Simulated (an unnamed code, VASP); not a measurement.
# C in VASP and in the unnamed code

```xyz
29
Lattice="6.1663 2.1361 0.0000 -1.2333 -6.4082 0.0000 0.0000 0.0000 -8.4654" Properties=species:S:1:pos:R:3 pbc="T T T"
C     0.0274   -3.9001   -6.1772
C     2.4639   -3.9407   -6.1514
C     1.2476   -1.7908   -6.0990
C     0.0035    0.2946   -6.3987
C     3.6724   -1.7759   -6.1453
C     2.4624    0.3398   -6.1262
C     4.9265    0.3407   -6.1340
C    -0.0187   -4.6369   -2.3254
C     2.4486   -4.6367   -2.3202
C     1.2150   -2.5007   -2.3189
C    -0.0183   -0.3646   -2.3270
C     3.6820   -2.5006   -2.3245
C     2.4478   -0.3646   -2.3203
C     4.9147   -0.3652   -2.3214
C     0.0082   -2.5034   -6.1344
C     2.4723   -2.5024   -6.1267
C     1.2623   -0.3866   -6.1460
C     4.9311   -2.4572   -6.3978
C     3.6871   -0.3718   -6.0980
C     1.2375   -4.6303   -6.1511
C     4.9073    1.7373   -6.1774
C     1.2146   -3.9251   -2.3204
C     3.6820   -3.9249   -2.3248
C     2.4487   -1.7888   -2.3200
C    -0.0187   -6.0611   -2.3253
C     4.9149   -1.7889   -2.3268
C     3.6815    0.3472   -2.3189
C    -0.0182   -1.7883   -2.3216
C     4.9333   -3.2169    0.7441
```

Alike in both runs: functional PBE; k mesh 4 × 4 × 3; occupations gaussian, width 0.1 eV; no spin polarisation.

The unnamed code relaxed the structure, and its values are those at the end. VASP's run is a single point on that final structure, the one shown.

```csv
,VASP,unnamed code
version,VASP 6.6.1,unnamed code
potentials or method,"VASP PAW PBE potentials, release 64 (C)","scalar-relativistic, plane waves, PAW"
plane-wave cutoff (eV),520,420
valence electrons in the cell,116,116
```

The unnamed code gave:

| Property | Result |
| --- | --- |
| gap on the k mesh at the Fermi level (eV) | none |
| rms of the force components (eV/Å) | 0.004 |

Task: Which values does VASP return?

Result: gap on the k mesh at the Fermi level (eV): none; rms of the force components (eV/Å): 0.013.

A gap of «none» marks a metal or a gap that the smearing closes. The functional is the same, so the differences come from potentials, cutoffs and numerics.

Time and hardware:

- unnamed code: 234 s of wall time on 4 threads of an Intel Xeon Platinum 8375C (Ice Lake), started by `dft run input.yaml --threads 4 --pin off --max-ram 8192MiB --backend cpu --events-out ev --progress --plain --runs-dir out`.

Each run was timed once on a shared host, so it is rough. The unnamed code's time covers its whole relaxation, of 15 steps. The unnamed code was a development build. These times show the scale of the cost.
